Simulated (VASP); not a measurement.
# MgO (Pm-3m) in VASP: notebook, part 3 of 3

VASP 6.6.1.

### Step 5. G0W0 quasiparticle levels, PBE

POSCAR

```
MgO
1.0
    2.6233491278      0.0000000000      0.0000000000
    0.0000000000      2.6233491278      0.0000000000
    0.0000000000      0.0000000000      2.6233491278
Mg O
1 1
Direct
    0.0000000000      0.0000000000      0.0000000000
    0.5000000000      0.5000000000      0.5000000000
```

INCAR.step1

```
SYSTEM = MgO
  PREC = Accurate
  ENCUT = 500
  EDIFF = 1E-8
  ISMEAR = 0
  SIGMA = 0.01
  LREAL = .FALSE.
  LASPH = .TRUE.
  NELM = 60
  ALGO = Normal
  LWAVE = .TRUE.
  LCHARG = .FALSE.
  GGA = PE
```

INCAR.step2

```
SYSTEM = MgO
  PREC = Accurate
  ENCUT = 500
  EDIFF = 1E-8
  ISMEAR = 0
  SIGMA = 0.01
  LREAL = .FALSE.
  LASPH = .TRUE.
  NELM = 1
  ALGO = Exact
  LWAVE = .TRUE.
  LCHARG = .FALSE.
  GGA = PE
  NBANDS = 34
  LOPTICS = .TRUE.
  ISTART = 1
```

INCAR.step3

```
SYSTEM = MgO
  PREC = Accurate
  ENCUT = 500
  EDIFF = 1E-8
  ISMEAR = 0
  SIGMA = 0.01
  LREAL = .FALSE.
  LASPH = .TRUE.
  ALGO = EVGW0
  LWAVE = .FALSE.
  LCHARG = .FALSE.
  GGA = PE
  NELMGW = 1
  NBANDS = 34
  ENCUTGW = 60
  NOMEGA = 48
  PRECFOCK = Fast
  ISTART = 1
  NBANDSGW = 12
```

KPOINTS

```
Automatic mesh
0
G
  4 4 4
  0 0 0
```

Potentials or basis: VASP PAW PBE potentials, release 64 (Mg_GW, O_GW).

Run with:

```console
cat potpaw_PBE.64/Mg_GW/POTCAR potpaw_PBE.64/O_GW/POTCAR > POTCAR
cp INCAR.step1 INCAR
mpirun -np 1 vasp_std > vasp.out
cp INCAR.step2 INCAR
mpirun -np 1 vasp_std > vasp.out
cp INCAR.step3 INCAR
mpirun -np 1 vasp_std > vasp.out
```

OUTCAR:

```text
SYSTEM = MgO
   PREC = Accurate
   ENCUT = 500
   EDIFF = 1E-8
   ISMEAR = 0
   LREAL = .FALSE.
   LASPH = .TRUE.
   GGA = PE
   NELMGW = 1
   ENCUTGW = 60
   PRECFOCK = Fast
   ISTART = 1

 ion  position               nearest neighbor table
   1  0.000  0.000  0.000-
   2  0.500  0.500  0.500-

  LATTYP: Found a simple cubic cell.
 ALAT       =     2.6233491278

  Lattice vectors:

 A1 = (   2.6233491278,   0.0000000000,   0.0000000000)
 A2 = (   0.0000000000,   2.6233491278,   0.0000000000)
 A3 = (   0.0000000000,   0.0000000000,   2.6233491278)

Analysis of symmetry for initial positions (statically):
=====================================================================
 Subroutine PRICEL returns:
 Original cell was already a primitive cell.

 Routine SETGRP: Setting up the symmetry group for a
 simple cubic supercell.

 Subroutine GETGRP returns: Found 48 space group operations
 (whereof 48 operations were pure point group operations)
 out of a pool of 48 trial point group operations.

The static configuration has the point symmetry O_h .

Analysis of symmetry for dynamics (positions and initial velocities):
=====================================================================
 Subroutine PRICEL returns:
 Original cell was already a primitive cell.

 Routine SETGRP: Setting up the symmetry group for a
 simple cubic supercell.

 Subroutine GETGRP returns: Found 48 space group operations
 (whereof 48 operations were pure point group operations)
 out of a pool of 48 trial point group operations.

The dynamic configuration has the point symmetry O_h .

 Subroutine INISYM returns: Found 48 space group operations
 (whereof 48 operations are pure point group operations),
 and found     1 'primitive' translations

----------------------------------------------------------------------------------------

                                     Primitive cell

  volume of cell :      18.0538

  direct lattice vectors                    reciprocal lattice vectors
     2.623349128  0.000000000  0.000000000     0.381192114  0.000000000  0.000000000
     0.000000000  2.623349128  0.000000000     0.000000000  0.381192114  0.000000000
     0.000000000  0.000000000  2.623349128     0.000000000  0.000000000  0.381192114

  length of vectors
     2.623349128  2.623349128  2.623349128     0.381192114  0.381192114  0.381192114

  position of ions in fractional coordinates (direct lattice)
     0.000000000  0.000000000  0.000000000
     0.500000000  0.500000000  0.500000000

  ion indices of the primitive-cell ions
   primitive index   ion index
                 1           1
                 2           2

----------------------------------------------------------------------------------------

 KPOINTS: Automatic mesh

Automatic generation of k-mesh.
 Grid dimensions read from file:
 generate k-points for:    4    4    4

 Generating k-lattice:

  Cartesian coordinates                     Fractional coordinates (reciprocal lattice)
     0.095298029  0.000000000  0.000000000     0.250000000  0.000000000  0.000000000
     0.000000000  0.095298029  0.000000000     0.000000000  0.250000000  0.000000000
     0.000000000  0.000000000  0.095298029     0.000000000  0.000000000  0.250000000

  Length of vectors
     0.095298029  0.095298029  0.095298029

  Shift w.r.t. Gamma in fractional coordinates (k-lattice)
     0.000000000  0.000000000  0.000000000

 Subroutine IBZKPT returns following result:
 ===========================================

 Found     10 irreducible k-points:

 Following reciprocal coordinates:
            Coordinates               Weight
  0.000000  0.000000  0.000000      1.000000
  0.250000  0.000000  0.000000      6.000000
  0.500000  0.000000  0.000000      3.000000
  0.250000  0.250000  0.000000     12.000000
  0.500000  0.250000  0.000000     12.000000
  0.500000  0.500000  0.000000      3.000000
  0.250000  0.250000  0.250000      8.000000
  0.500000  0.250000  0.250000     12.000000
  0.500000  0.500000  0.250000      6.000000
  0.500000  0.500000  0.500000      1.000000
   k-points           NKPTS =     10   k-points in BZ     NKDIM =     64   number of bands    NBANDS=     34
   number of dos      NEDOS =    301   number of ions     NIONS =      2
   total plane-waves  NPLWV =   8000
   dimension x,y,z NGX =    20 NGY =   20 NGZ =   20
   dimension x,y,z NGXF=    40 NGYF=   40 NGZF=   40
   ions per type =               1   1
   NGX,Y,Z   is equivalent  to a cutoff of  12.67, 12.67, 12.67 a.u.
   NGXF,Y,Z  is equivalent  to a cutoff of  25.35, 25.35, 25.35 a.u.
 SYSTEM =  MgO
   PREC   = accura    normal or accurate (medium, high low for compatibility)
   ISTART =      1    job   : 0-new  1-cont  2-samecut
   ICHARG =      0    charge: 1-file 2-atom 10-const
   ISPIN  =      1    spin polarized calculation?
   LNONCOLLINEAR =      F non collinear calculations
   LSORBIT =      F    spin-orbit coupling
   LASPH  =      T    aspherical Exc in radial PAW
   ENCUT  =  500.0 eV  36.75 Ry    6.06 a.u.   4.78  4.78  4.78*2*pi/ulx,y,z
   NELM   =     60;   NELMIN=  2; NELMDL=  0     # of ELM steps
   EDIFF  = 0.1E-07   stopping-criterion for ELM
   LREAL  =      F    real-space projection
   EDIFFG = 0.1E-06   stopping-criterion for IOM
   NSW    =      0    number of steps for IOM
   IBRION =     -1    ionic relax: 0-MD 1-quasi-New 2-CG
   NFREE  =      0    steps in history (QN), initial steepest desc. (CG)
   ISIF   =      0    stress and relaxation
   ISYM   =      3    0-nonsym 1-usesym 2-fastsym
   POTIM  = 0.5000    time-step for ionic-motion
   TEBEG  =    0.0;   TEEND  =   0.0 temperature during run
   PSTRESS=    0.0 pullay stress
   NELECT =       8.0000    total number of electrons
   NUPDOWN=      -1.0000    fix difference up-down
   EMIN   =  10.00;   EMAX   =-10.00  energy-range for DOS
   EFERMI =   0.00;   METHOD = LEGACY
   ISMEAR =     0;   SIGMA  =   0.01  broadening in eV -4-tet -1-fermi 0-gaus
   EFERMI_NEDOS =   21; number of points for ismear=-14 and -15
   IALGO  =     38    algorithm
   IMIX   =      4    mixing-type and parameters
     AMIX     =   0.40;   BMIX     =  1.00
     AMIX_MAG =   1.60;   BMIX_MAG =  1.00
  volume/ion in A,a.u.               =       9.03        60.92
  Fermi-wavevector in a.u.,A,eV,Ry     =   1.248098  2.358563 21.194461  1.557749
  Thomas-Fermi vector in A             =   2.382200
   LORBIT       =      0    0 simple, 1 ext, 2 COOP (PROOUT), +10 PAW based schemes
   GGA     = PE    functional components
   LHFCALC =     T    Hartree Fock is set to
   PRECFOCK=fast      Normal, Fast or Accurate (Low or Medium for compatibility)
   ENCUT4O =  -1.0   cutoff for four orbital integrals eV
   NKREDX  =     1    reduce k-point grid by
   NKREDY  =     1    reduce k-point grid by
   NKREDZ  =     1    reduce k-point grid by
   AEXX    =    1.0000 exact exchange contribution
   HFSCREEN=    0.0000 screening length (either q_TF or 0.3 A-1)
   HFSCREENC=   0.0000 screening length for correlation (either q_TF or 0.3 A-1)
   ENCUTFOCK=  -1.0 apply spherical cutoff to Coloumb kernel
   IVDW    =     0    specifies the selected vdW correction
   LEPSILON=     F    determine dielectric tensor
   LRPA    =     F    only Hartree local field effects (RPA)
   LRPAFORCE           =     F    calculate RPA forces
   ENCUTGW             =  60.0    cutoff for response function in eV
   ENCUTGWSOFT         =  48.0    soft cutoff for Coulomb kernel in GW response function in eV
   ENCUTLF             =  -1.0    cutoff for local field effects
   NELMGW              =     1    number of iterations in solving QP/BSE equation
   NELMHF              =     1    number of iterations in the inner HF iteration
   NKREDLFX            =     1    NKREDLFY  =   1   NKREDLFZ  =   1
 non-spin polarized calculation
 Gauss-broadening in eV      SIGMA  =   0.01
  energy-cutoff  :      500.00
  volume of cell :       18.05
 maximum number of plane-waves:       480
 NGX is ok and might be reduce to    20
  NGX = 12; NGY = 12; NGZ = 12
   NGX =  9   NGY =  9   NGZ =  9
 maximum number of plane-waves:        23
 NGX is ok and might be reduce to    10

 QP shifts <psi_nk| G(iteration)W_0 |psi_nk>: iteration 1
 for sc-GW calculations column KS-energies equals QP-energies in previous step
 and V_xc(KS)=  KS-energies - (<T + V_ion + V_H > + <T+V_H+V_ion>^1  + <V_x>^1)

 k-point   1 :       0.0000    0.0000    0.0000
  band No.  KS-energies  QP-energies   sigma(KS)   V_xc(KS)     V^pw_x(r,r')   Z            occupation Imag(sigma)

      1     -13.4443     -15.5011     -20.8108     -17.8808     -29.6560       0.7020       2.0000       1.2815
      2       4.1366       3.3606     -20.2356     -19.2225     -24.7341       0.7659       2.0000       0.1460
      3       4.1366       3.3606     -20.2356     -19.2225     -24.7341       0.7659       2.0000       0.1460
      4       4.1366       3.3606     -20.2356     -19.2225     -24.7341       0.7659       2.0000       0.1460
      5       7.7505       8.7438     -11.0330     -12.2514      -7.4902       0.8152       0.0000      -0.0900
      6      15.6015      16.6602      -7.6425      -8.9488      -3.2335       0.8105       0.0000      -0.1282
      7      15.6015      16.6602      -7.6425      -8.9488      -3.2335       0.8105       0.0000      -0.1282
      8      25.4773      27.2303      -9.3912     -11.5930      -3.5892       0.7962       0.0000      -0.7688
      9      25.4773      27.2303      -9.3912     -11.5930      -3.5892       0.7962       0.0000      -0.7688
     10      25.4773      27.2303      -9.3912     -11.5930      -3.5892       0.7962       0.0000      -0.7688
     11      32.7799      34.4434      -7.6598      -9.7189      -2.5268       0.8079       0.0000      -0.7290
     12      32.7799      34.4434      -7.6598      -9.7189      -2.5268       0.8079       0.0000      -0.7290
[... 132 lines left out ...]
      1     -10.4443     -12.6470     -23.4592     -20.5572     -31.8928       0.7590       2.0000       1.0890
      2       1.4769       0.4259     -18.5979     -17.1907     -23.4069       0.7469       2.0000       0.1977
      3       1.4769       0.4259     -18.5979     -17.1907     -23.4069       0.7469       2.0000       0.1977
      4       1.4769       0.4259     -18.5979     -17.1907     -23.4069       0.7469       2.0000       0.1977
      5      12.6487      13.7190      -7.5766      -8.8910      -3.3822       0.8142       0.0000      -0.1177
      6      12.6487      13.7190      -7.5766      -8.8910      -3.3822       0.8142       0.0000      -0.1177
      7      12.6487      13.7190      -7.5766      -8.8910      -3.3822       0.8142       0.0000      -0.1177
      8      21.5629      22.8398      -6.9245      -8.5479      -1.5666       0.7866       0.0000      -0.4595
      9      24.1145      26.0902     -11.9928     -14.5653      -6.2933       0.7680       0.0000      -0.5722
     10      24.1145      26.0902     -11.9928     -14.5653      -6.2933       0.7680       0.0000      -0.5722
     11      24.1145      26.0902     -11.9928     -14.5653      -6.2933       0.7680       0.0000      -0.5722
     12      41.9080      45.2114     -10.0937     -13.7525      -4.5917       0.9028       0.0000      -2.1472
```

Wall time 17 s (1 thread of AMD EPYC 9R45 (Zen 5), shared host); peak memory 0.15 GiB.

Results:

* Band gap on the k mesh, mean-field level: 2.59 eV, indirect (least direct gap 3.61 eV)
* Quasiparticle gap: 4.18 eV
* Least direct quasiparticle gap: 5.38 eV

Caveat: the k points lie up to 0.60 Å⁻¹ apart; bands, screening cutoff and mesh are small and nothing is extrapolated, so the quasiparticle values aren't converged.
